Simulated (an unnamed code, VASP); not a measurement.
Si16C in VASP and in the unnamed code

```
Si C
1.0
     0.00000    5.43000    5.43000
     5.43000    0.00000    5.43000
     5.43000    5.43000    0.00000
Si C
16 1
Direct
  0.99701 0.01006 0.97868
  0.10638 0.13999 0.11286
  0.98607 0.01071 0.48640
  0.10464 0.14704 0.60557
  0.99174 0.51315 0.97493
  0.12750 0.64091 0.07952
  0.97106 0.52101 0.47299
  0.10095 0.63697 0.60178
  0.47895 0.03378 0.97863
  0.63136 0.09522 0.13159
  0.47794 0.00999 0.49723
  0.61238 0.14039 0.60596
  0.57032 0.44215 0.07130
  0.63116 0.66725 0.13123
  0.47430 0.51365 0.49182
  0.57780 0.64068 0.62952
  0.40765 0.58372 0.90960
```

Alike in both runs: functional PBEsol; k mesh 2 × 2 × 2; occupations fermi-dirac, width 0.05 eV; collinear spin.

The unnamed code relaxed the structure, and its values are those at the end. VASP's run is a single point on that final structure, the one shown.

```csv
,VASP,unnamed code
version,VASP 6.6.1,unnamed code
potentials or method,"VASP PAW PBE potentials, release 64 (Si, C)","scalar-relativistic, plane waves, PAW"
plane-wave cutoff (eV),520,420
valence electrons in the cell,68,68
```

VASP gave:

```
rms of the force components (eV/Å) : 0.017
net moment per atom (μB)           : 0.00
```

Task: What did the unnamed code give for the same quantities?

Result: rms of the force components (eV/Å): 0.019; net moment per atom (μB): 0.00.

VASP's potentials were made for PBE, not for PBEsol, and the unnamed code warns of the same on its side. The unnamed code's warnings: seeded moment not kept.

The k mesh is coarse, so the values compare programs but aren't converged.

Time and hardware:

- unnamed code: 7.7 min of wall time on 1 thread of an Arm Neoverse V1, started by `dft run input.yaml --threads 1 --pin off --max-ram 3072MiB --backend cpu --events-out ev --progress --plain --runs-dir out`.

Each run was timed once on a shared host, so it is rough. The unnamed code's time covers its whole relaxation, of 25 steps. The unnamed code was a development build.
